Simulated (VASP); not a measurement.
Runs of VASP 6.6.1 on Mo. The structure is that of space group Im-3m (No. 229), or close to it. The cells are those of the table. 

```tsv
task	cell	k mesh	cutoff (eV)	gap on the mesh (eV)	pressure (GPa)
single point	a = 2.725 Å, angles 109.5°, 1 atom	8 × 8 × 8	520	none	1.6
single point	a = 2.611 Å, angles 109.5°, 1 atom	20 × 20 × 20	520	none	47.4
single point	a = 2.611 Å, angles 109.5°, 1 atom	18 × 18 × 18	520	none	(a)
relaxation of cell and atoms	relaxed to 45 GPa from a = 2.611 Å, angles 109.5°, 1 atom	20 × 20 × 20	600	none	45.0
relaxation of cell and atoms	relaxed to 45 GPa from a = 2.725 Å, angles 109.5°, 1 atom	18 × 18 × 18	600	none	45.0
```

Alike in all rows: level r2SCAN+rVV10; potentials or basis VASP PAW PBE potentials, release 64 (Mo_sv); no spin polarisation; smearing gaussian 0.1 eV.

Fill in the values left out.

(a) 47.5.

Caveats: the PAW data sets were made with another functional, which shifts forces and pressure a little; the cell stands under pressure (at least some runs); the cell is relaxed towards a set pressure, so the run minimises the enthalpy, not the energy (at least some runs).

A k mesh can miss the band edges, and the runs leave out spin-orbit coupling on Mo.

A gap of «none» marks levels without a gap at the run's occupations.

Timing: 5 timed runs behind this took 24 s to 19 min of wall time each (median 2.1 min), on one MPI rank of Intel Xeon Platinum 8559C (Emerald Rapids). Launch command: `mpirun -np 1 vasp_std > vasp.out`. The hosts were shared, so the times are rough.
